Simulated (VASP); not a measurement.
# B48N47 (a cell with a defect) in VASP: a series of runs, part 2 of 2

VASP 6.6.1. Earlier steps stand in the parts before.

## 3. Relaxation of the atoms, PBEsol, collinear spin

Input file INCAR:

```
SYSTEM = B48N47
PREC = Accurate
ENCUT = 520
EDIFF = 1E-6
ISMEAR = -1
SIGMA = 0.05
LREAL = Auto
LASPH = .True.
NELM = 150
ALGO = Normal
ISIF = 2
LWAVE = .False.
LCHARG = .False.
ISPIN = 2
MAGMOM = 0 0 0 0 0 0 0 0 0 0 0 0.25 0 0.25 0 0 0 0 0 0.25 0 0 0 0 0 0 0 0 0 0 0 0 0 0 0 0 0 0 0 0 0.25 0 0 0 0 0 0 0 0 0 0 0 0 0 0 0 0 0 0 0 0 0 0 0 0 0 0 0 0 0 0 0 0 0 0 0 0 0 0 0 0 0 0 0 0 0 0 0 0 0 0 0 0 0 0
LORBIT = 11
GGA = PS
IBRION = 2
NSW = 100
EDIFFG = -0.03
NELECT = 377.0
ISYM = 0
NCORE = 2
```

Input file KPOINTS:

```
Automatic mesh
0
Gamma
  1 1 1
  0.25 0.25 0.25
```

Input file POSCAR:

```
B48N47
1.0
    7.6229900000      0.0000000000      0.0000000000
    0.0000000000      8.8022710000      0.0000000000
    0.0000000000      0.0000000000      8.4065820000
B N
48 47
Direct
    0.0028000000      0.1658340000      0.9973710000
    0.9980320000      0.1630630000      0.4981990000
    0.3352640000      0.1669590000      0.9970180000
    0.3307250000      0.1661340000      0.5026970000
    0.1612120000      0.4183860000      0.9978120000
    0.1654560000      0.4165370000      0.4984450000
    0.0005770000      0.6677870000      0.9990630000
    0.0029920000      0.6679450000      0.5004420000
    0.6658460000      0.1679560000      0.0043020000
    0.6700420000      0.1689640000      0.5010910000
    0.5012000000      0.4170170000      0.9982270000
    0.4957840000      0.4156570000      0.5004920000
    0.3306470000      0.6628480000      0.9994290000
    0.3298800000      0.6664800000      0.4971600000
    0.1647320000      0.9138450000      0.0032350000
    0.1706130000      0.9174330000      0.4997030000
    0.8319450000      0.4128210000      0.9949280000
    0.8313530000      0.4152870000      0.5006070000
    0.6668150000      0.6669950000      0.0019100000
    0.6675290000      0.6672630000      0.5008620000
    0.4996100000      0.9193470000      0.9994690000
    0.5013610000      0.9138520000      0.4984070000
    0.8326380000      0.9162560000      0.0011230000
    0.8352410000      0.9188140000      0.4999930000
    0.1687680000      0.0823080000      0.2498780000
    0.1667350000      0.0802310000      0.7471760000
    0.0005210000      0.3343020000      0.2507240000
    0.0023580000      0.3298330000      0.7504090000
    0.5000790000      0.0830590000      0.2533390000
    0.4982950000      0.0852190000      0.7521240000
    0.3344600000      0.3351060000      0.2509360000
    0.3320200000      0.3306720000      0.7500930000
    0.1640610000      0.5853960000      0.2513100000
    0.1671120000      0.5850930000      0.7489620000
    0.0012680000      0.8317820000      0.2519450000
    0.9951660000      0.8351710000      0.7512980000
    0.8323360000      0.0805100000      0.2471070000
    0.8352310000      0.0831700000      0.7518260000
    0.6668940000      0.3288220000      0.2518920000
    0.6641930000      0.3315720000      0.7537500000
    0.5044370000      0.5871340000      0.2494930000
    0.5021590000      0.5783850000      0.7508450000
    0.3342130000      0.8318880000      0.2529820000
    0.3357300000      0.8302160000      0.7513330000
    0.8333990000      0.5868590000      0.2493160000
    0.8332480000      0.5854040000      0.7507050000
    0.6677530000      0.8312580000      0.2541510000
    0.6678460000      0.8338560000      0.7503220000
    0.9998440000      0.1638020000      0.1915050000
    0.0041620000      0.1674920000      0.6837780000
    0.3353770000      0.1673130000      0.1896260000
    0.3326150000      0.1682240000      0.6914040000
    0.1682780000      0.4198520000      0.1874050000
    0.1620730000      0.4138990000      0.6852950000
    0.0012160000      0.6669910000      0.1922490000
    0.0005860000      0.6652740000      0.6856220000
    0.6687540000      0.1650350000      0.1877530000
    0.6639910000      0.1675920000      0.6887210000
    0.5047280000      0.4195770000      0.1877360000
    0.5014260000      0.4150190000      0.6852000000
    0.3348630000      0.6681880000      0.1894110000
    0.3306310000      0.6683720000      0.6890150000
    0.1644180000      0.9194960000      0.1865940000
    0.1710830000      0.9179090000      0.6839530000
    0.8369390000      0.4138190000      0.1843770000
    0.8357750000      0.4145400000      0.6882710000
    0.6684810000      0.6704440000      0.1856600000
    0.6648300000      0.6659350000      0.6868350000
    0.4995530000      0.9155410000      0.1886490000
    0.4982600000      0.9166430000      0.6868480000
    0.8343260000      0.9182170000      0.1833350000
    0.8351320000      0.9198670000      0.6877170000
    0.1609770000      0.0834140000      0.4395850000
    0.1675300000      0.0855740000      0.9399640000
    0.0039200000      0.3319290000      0.4414350000
    0.9991460000      0.3325210000      0.9371970000
    0.5011550000      0.0861540000      0.4339360000
    0.5002660000      0.0826480000      0.9364480000
    0.3301390000      0.3360540000      0.4395580000
    0.3366430000      0.3303670000      0.9364770000
    0.1662170000      0.5857710000      0.4389080000
    0.1648410000      0.5853910000      0.9381180000
    0.9991710000      0.8309260000      0.4408010000
    0.9956920000      0.8313830000      0.9397430000
    0.8319450000      0.0816340000      0.4365160000
    0.8363470000      0.0853980000      0.9366510000
    0.6649370000      0.3365010000      0.4404580000
    0.6681340000      0.3339250000      0.9354280000
    0.4967960000      0.5824360000      0.9366210000
    0.3354790000      0.8342800000      0.4363800000
    0.3355260000      0.8350800000      0.9365840000
    0.8321970000      0.5814860000      0.4361260000
    0.8293720000      0.5819730000      0.9392300000
    0.6642990000      0.8359380000      0.4349320000
    0.6674440000      0.8354470000      0.9338550000
```

Potentials or basis: VASP PAW PBE potentials, release 64 (B, N).

Launch:

```bash
cat potpaw_PBE.64/B/POTCAR potpaw_PBE.64/N/POTCAR > POTCAR
mpirun -np 8 vasp_std > vasp.out
```

It took 54 min on 8 MPI ranks of Intel Xeon Platinum 8559C (Emerald Rapids), shared host; peak memory 0.29 GiB.

Results (log left out):

```yaml
Free_energy: -881.3241 eV
Energy_gained_by_relaxing: 27.9 meV/atom
Ionic_steps: 19
Largest_force_after_relaxing: 0.026 eV/Å
Net_moment: 0.00 μB per cell
Valence_electrons_inside_the_program's_atomic_spheres: B 2.03, 2.02, 2.01, 2.04, 1.99 (each value once); N 3.96, 3.97, 3.95 (each value once)
```

Forces in eV/Å, atoms in the order of the input:
```
B   -0.003  0.000  0.005
B    0.004  0.003  0.012
B    0.000  0.004  0.002
B   -0.001  0.001  0.004
B    0.004  0.003 -0.003
B   -0.001  0.009 -0.002
B   -0.002 -0.006 -0.003
B    0.002  0.003 -0.004
B   -0.002  0.003  0.006
B   -0.004  0.004  0.009
B    0.002  0.000 -0.007
B   -0.005 -0.006 -0.001
B    0.001 -0.007 -0.006
B    0.003 -0.014 -0.010
B    0.001  0.001  0.006
B   -0.004 -0.004  0.004
B   -0.006  0.003 -0.003
B   -0.001 -0.005 -0.007
B   -0.004 -0.006 -0.004
B   -0.002 -0.001 -0.012
B   -0.001 -0.004 -0.006
B   -0.003  0.002 -0.003
B   -0.008  0.003  0.008
B    0.004 -0.005 -0.003
B    0.004 -0.005  0.006
B    0.012  0.002  0.004
B    0.002  0.003 -0.004
B    0.002  0.007  0.000
B    0.002  0.006 -0.002
B    0.002  0.002  0.001
B    0.000  0.000  0.000
B    0.004  0.008 -0.004
B   -0.002  0.002 -0.006
B    0.001 -0.003 -0.011
B    0.001 -0.004  0.004
B    0.003 -0.007  0.000
B   -0.003  0.006  0.005
B   -0.004  0.003  0.003
B   -0.007  0.000 -0.004
B   -0.005  0.000  0.005
B   -0.002 -0.015 -0.022
B   -0.001 -0.001 -0.006
B    0.000 -0.009  0.001
B    0.006 -0.001 -0.006
B    0.004  0.000 -0.008
B    0.001  0.000 -0.013
B    0.000 -0.003 -0.004
B   -0.001 -0.002  0.004
N   -0.002 -0.009  0.016
N    0.008  0.002  0.010
N    0.000 -0.009  0.009
N   -0.001  0.005  0.010
N    0.006  0.009  0.002
N   -0.002  0.002  0.004
N   -0.001 -0.005 -0.004
N    0.005 -0.010  0.001
N    0.003 -0.001  0.005
N   -0.002  0.000  0.008
N    0.002  0.008 -0.008
N    0.004 -0.001  0.001
N    0.001  0.009 -0.007
N    0.001  0.000 -0.006
N    0.006 -0.003  0.006
N    0.005  0.001 -0.001
N    0.001  0.005  0.000
N   -0.003 -0.001  0.002
N    0.004  0.009 -0.008
N   -0.005  0.001 -0.001
N    0.002 -0.004 -0.005
N    0.001 -0.002  0.003
N   -0.007  0.000  0.004
N    0.000 -0.002  0.005
N   -0.011  0.007  0.011
N    0.003  0.005  0.006
N    0.008  0.000  0.011
N   -0.001  0.012  0.004
N   -0.003 -0.006 -0.003
N    0.000 -0.004  0.001
N   -0.006  0.002  0.004
N    0.003  0.004 -0.001
N    0.001  0.005 -0.006
N   -0.003  0.001 -0.004
N    0.000  0.002  0.001
N   -0.006 -0.007  0.008
N    0.006  0.003  0.012
N   -0.006  0.003  0.003
N   -0.002 -0.002  0.001
N    0.006  0.001 -0.002
N    0.001 -0.001 -0.009
N    0.004 -0.001  0.000
N    0.002 -0.002  0.001
N   -0.004  0.001 -0.006
N   -0.001 -0.001 -0.002
N   -0.008  0.008 -0.010
N   -0.001 -0.004  0.005
```

The path:
| step | energy change (eV) | largest force (eV/Å) | pressure (GPa) |
| --- | --- | --- | --- |
| 1 | 0.0000 | 2.5695 | -6.86 |
| 2 | 0.3400 | 3.2687 | -5.34 |
| 3 | -1.8729 | 1.0321 | -7.20 |
| 4 | -2.0705 | 0.8646 | -6.67 |
| 5 | -2.0828 | 0.8838 | -6.79 |
| 6 | -2.3609 | 1.1223 | -5.96 |
| 7 | -2.4232 | 0.6256 | -5.39 |
| 8 | -2.4304 | 0.7663 | -5.54 |
| 9 | -2.5342 | 0.5883 | -5.01 |
| 10 | -2.5381 | 0.5441 | -5.09 |
| 11 | -2.6155 | 0.2416 | -5.12 |
| 12 | -2.6181 | 0.2874 | -5.12 |
| 13 | -2.6424 | 0.1018 | -5.07 |
| 14 | -2.6425 | 0.1053 | -5.07 |
| 15 | -2.6478 | 0.0611 | -5.06 |
| 16 | -2.6479 | 0.0676 | -5.05 |
| 17 | -2.6493 | 0.0314 | -5.05 |
| 18 | -2.6493 | 0.0325 | -5.05 |
| 19 | -2.6497 | 0.0262 | -5.05 |

Final structure:
```
B N
1.0
     7.62299    0.00000    0.00000
     0.00000    8.80227    0.00000
     0.00000    0.00000    8.40658
B N
48 47
Direct
  0.00008 0.16650 0.00086
  0.00004 0.16709 0.50148
  0.33332 0.16607 0.00059
  0.33312 0.16357 0.50197
  0.16631 0.41625 0.00046
  0.16621 0.41608 0.50224
  0.00010 0.66734 0.00031
  0.00007 0.66877 0.50230
  0.66682 0.16608 0.00058
  0.66708 0.16356 0.50194
  0.50005 0.41544 0.99557
  0.50011 0.39259 0.50873
  0.33235 0.66733 0.99552
  0.31021 0.67860 0.50863
  0.16631 0.91711 0.00048
  0.16450 0.91873 0.50196
  0.83382 0.41626 0.00046
  0.83398 0.41617 0.50227
  0.66781 0.66733 0.99550
  0.68987 0.67849 0.50864
  0.50009 0.91709 0.00036
  0.50009 0.91665 0.50215
  0.83388 0.91708 0.00046
  0.83563 0.91871 0.50199
  0.16669 0.08360 0.25002
  0.16609 0.08358 0.75149
  0.00003 0.33277 0.25057
  0.00005 0.33241 0.75138
  0.50005 0.08371 0.25026
  0.50005 0.08378 0.75152
  0.33260 0.33321 0.24933
  0.33108 0.33215 0.75126
  0.16626 0.58256 0.24915
  0.16518 0.58179 0.75136
  0.00007 0.83369 0.24986
  0.00003 0.83378 0.75167
  0.83343 0.08352 0.25001
  0.83394 0.08358 0.75151
  0.66756 0.33321 0.24936
  0.66903 0.33221 0.75122
  0.50006 0.58337 0.22005
  0.50005 0.58321 0.74590
  0.33370 0.83417 0.24925
  0.33354 0.83570 0.75131
  0.83385 0.58258 0.24916
  0.83494 0.58180 0.75138
  0.66641 0.83412 0.24930
  0.66653 0.83569 0.75126
  0.00006 0.16661 0.18804
  0.00000 0.16668 0.68798
  0.33361 0.16716 0.18792
  0.33309 0.16634 0.68788
  0.16673 0.41667 0.18812
  0.16650 0.41641 0.68798
  0.00007 0.66654 0.18786
  0.00004 0.66652 0.68773
  0.66651 0.16713 0.18794
  0.66701 0.16638 0.68787
  0.50006 0.41737 0.18799
  0.50004 0.41536 0.68538
  0.33393 0.66637 0.18797
  0.33223 0.66724 0.68537
  0.16704 0.91642 0.18784
  0.16647 0.91697 0.68785
  0.83336 0.41669 0.18812
  0.83364 0.41645 0.68800
  0.66617 0.66637 0.18798
  0.66787 0.66720 0.68536
  0.50006 0.91672 0.18801
  0.50004 0.91697 0.68794
  0.83309 0.91636 0.18785
  0.83358 0.91697 0.68784
  0.16696 0.08359 0.43769
  0.16670 0.08332 0.93800
  0.00004 0.33392 0.43811
  0.00006 0.33329 0.93798
  0.50010 0.08249 0.43816
  0.50007 0.08323 0.93793
  0.33433 0.33526 0.43714
  0.33322 0.33318 0.93735
  0.16873 0.58306 0.43722
  0.16661 0.58325 0.93736
  0.00007 0.83369 0.43808
  0.00011 0.83340 0.93786
  0.83320 0.08356 0.43767
  0.83345 0.08332 0.93801
  0.66590 0.33529 0.43717
  0.66687 0.33321 0.93734
  0.50007 0.58332 0.93330
  0.33493 0.83168 0.43717
  0.33339 0.83348 0.93731
  0.83144 0.58309 0.43721
  0.83356 0.58327 0.93736
  0.66522 0.83160 0.43722
  0.66676 0.83348 0.93728
```

Levels at points of the mesh, in eV from the Fermi level:
Spin up:
```tsv
k point	band 185	band 186	band 187	band 188	band 189	band 190	band 191	band 192
(0.25, 0.25, 0.25)	-1.76	-1.72	-1.34	-1.02	0.00	3.28	3.41	3.58
```
Spin down:
| k point | band 184 | band 185 | band 186 | band 187 | band 188 | band 189 | band 190 | band 191 | band 192 | band 193 |
| --- | --- | --- | --- | --- | --- | --- | --- | --- | --- | --- |
| (0.25, 0.25, 0.25) | -1.87 | -1.76 | -1.72 | -1.34 | -1.02 | 0.00 | 3.28 | 3.41 | 3.58 | 5.45 |

Caveat: the k points lie up to 0.41 Å⁻¹ apart; the cell carries a net charge on a neutralising background, which shifts energy and pressure; the cell is charged against a uniform background, so pressure and absolute levels hang on convention; the PAW data sets were made with another functional, which shifts forces and pressure a little.
